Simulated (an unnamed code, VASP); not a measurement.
**One calculation of BaAuS, two programs**

```
Ba Au S
1.0
     3.01504    4.69020    0.00000
     3.01504   -4.69020    0.00000
     0.00000    0.00000   -5.88343
Ba Au S
2 2 2
Direct
  0.34135 0.65865 0.75000
  0.65865 0.34135 0.25000
  0.00000 0.00000 0.00000
  0.00000 0.00000 0.50000
  0.74308 0.25692 0.75000
  0.25692 0.74308 0.25000
```

Alike in both runs: functional PBE; k mesh 4 × 4 × 3; no spin polarisation.

The unnamed code relaxed the structure, and its values are those at the end. VASP's run is a single point on that final structure, the one shown.

|  | VASP | unnamed code |
| --- | --- | --- |
| version | VASP 6.6.1 | unnamed code |
| potentials or method | VASP PAW PBE potentials, release 64 (Ba_sv, Au, S), cutoff 500 eV | PAW plane waves |
| occupations | fermi-dirac, width 0.1 eV | fermi-dirac |
| valence electrons in the cell | 54 | 70 |

The unnamed code gave:

| Property | Result |
| --- | --- |
| gap on the k mesh at the Fermi level (eV) | none |
| pressure (GPa) | 0.0 |
| rms of the force components (eV/Å) | 0.001 |

Question: What did VASP give for the same quantities?

Answer: gap on the k mesh at the Fermi level (eV): none; pressure (GPa): 0.5; rms of the force components (eV/Å): 0.021.

A gap of «none» marks a metal or a gap that the smearing closes. VASP's potentials hold 54 valence electrons a cell and the unnamed code's 70, so a difference there can come from the potentials and not from the codes.

Spin-orbit coupling is off throughout.

How long it took:

|  | unnamed code | VASP |
| --- | --- | --- |
| wall time | 180 s | not given |
| run on | 1 thread | 1 core |
| processor | Arm Neoverse V1 | Intel Xeon 8259CL |
| launch command | `dft run input.yaml --threads 1 --pin off --max-ram 2560MiB --backend cpu --events-out ev --progress --plain --runs-dir out` | `mpirun -np 1 vasp_std > vasp.out` |

Each run was timed once on a host shared with other jobs, which can slow it. The unnamed code's time covers its whole relaxation, of 17 steps. The unnamed code was a development build.
